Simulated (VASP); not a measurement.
Input of a VASP 6.6.1 run:

The input INCAR:

```
PREC = Accurate ; ENCUT = 500
EDIFF = 1E-7 ; ISMEAR = 0
SIGMA = 0.1 ; LREAL = False
LASPH = True ; NELM = 120
ALGO = Normal ; ISIF = 3
LWAVE = False ; LCHARG = False
GGA = PE ; IBRION = 2
NSW = 90 ; EDIFFG = -0.04
GGA_COMPAT = False ; NELMIN = 4
```

KPOINTS

```
regular mesh
0
Gamma
  6 6 6
```

The input POSCAR:

```
CaH4
1.0
   -1.9048586624      1.9048586624      2.9823249872
    1.9048586624     -1.9048586624      2.9823249872
    1.9048586624      1.9048586624     -2.9823249872
Ca H
1 4
Direct
    0.0000000000      0.0000000000      0.0000000000
    0.4357956700      0.4357956700      0.0000000000
    0.5642043300      0.5642043300      0.0000000000
    0.2500000000      0.7500000000      0.5000000000
    0.7500000000      0.2500000000      0.5000000000
```

Potentials or basis: VASP PAW PBE potentials, release 64 (Ca_sv, H).

Run with:

```console
$ cat potpaw_PBE.64/Ca_sv/POTCAR potpaw_PBE.64/H/POTCAR > POTCAR
$ mpirun -np 1 vasp_std > vasp.out
```

Task: Predict the relaxed cell.

Result: a = 4.019 Å, b = 4.019 Å, c = 4.019 Å, α = 123.40°, β = 123.40°, γ = 84.20°.

Task: What does it give for the band gap on the k mesh?

Result: 1.46 eV (least direct gap 2.53 eV).

Task: Predict the space group after relaxing (to 0.1 Å).

Result: I4/mmm (No. 139).

Forces on the atoms (eV/Å):
```
Ca   0.000  0.000  0.000
H    0.000  0.000  0.014
H    0.000  0.000 -0.014
H    0.000  0.000  0.000
H    0.000  0.000  0.000
```

A k mesh can miss the band edges.

The PBE cell relaxation behind this (5 atoms in its input) took 30 s of wall time on one MPI rank of Intel Xeon 8481C. The host was shared, so the time is rough.
